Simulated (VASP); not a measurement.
Input of a VASP 6.6.1 run:

INCAR

```
SYSTEM = YSiO3
PREC = Accurate ; ENCUT = 600
EDIFF = 1E-6 ; ISMEAR = -1
SIGMA = 0.0706 ; LREAL = .FALSE.
LASPH = .TRUE. ; NELM = 120
ALGO = Normal ; ISIF = 2
LWAVE = .FALSE. ; LCHARG = .FALSE.
GGA = PE ; NBANDS = 44
GGA_COMPAT = .FALSE.
```

File KPOINTS:

```
regular mesh
0
G
  3 4 5
  0 0 0
```

File POSCAR:

```
YSiO3
1.0
    6.4207850000      0.0000000000      0.0000000000
    0.0000000000      5.1544980000      0.0000000000
   -1.2675810000      0.0000000000      4.0134130000
Y O Si
2 6 2
Direct
    0.7755000000      0.2500000000      0.6209000000
    0.2245000000      0.7500000000      0.3791000000
    0.3760000000      0.2500000000      0.3110000000
    0.6240000000      0.7500000000      0.6890000000
    0.1790000000      0.0180000000      0.8450000000
    0.8210000000      0.5180000000      0.1550000000
    0.8210000000      0.9820000000      0.1550000000
    0.1790000000      0.4820000000      0.8450000000
    0.2150000000      0.2500000000      0.9990000000
    0.7850000000      0.7500000000      0.0010000000
```

Potentials or basis: VASP PAW PBE potentials, release 64 (Y_sv, O, Si).

Launch:

```bash
$ cat potpaw_PBE.64/Y_sv/POTCAR potpaw_PBE.64/O/POTCAR potpaw_PBE.64/Si/POTCAR > POTCAR
$ mpirun -np 1 vasp_std > vasp.out
```

(1) What does it give for the largest force?

(2) What does it give for the band gap on the k mesh?

(3) Predict the pressure.

## Answers

(1) 20.619 eV/Å.

(2) zero (bands 33 and 34 overlap by 0.91 eV).

(3) 56.7 GPa.

Caveat: the cell stands under pressure; forces of over 1 eV/Å act on the atoms, so gaps and moduli don't describe the material at rest.

Timing: the PBE single point behind this (10 atoms in its input) took 13 min of wall time on one MPI rank of Intel Xeon 8259CL. The host was shared, so the time is rough.
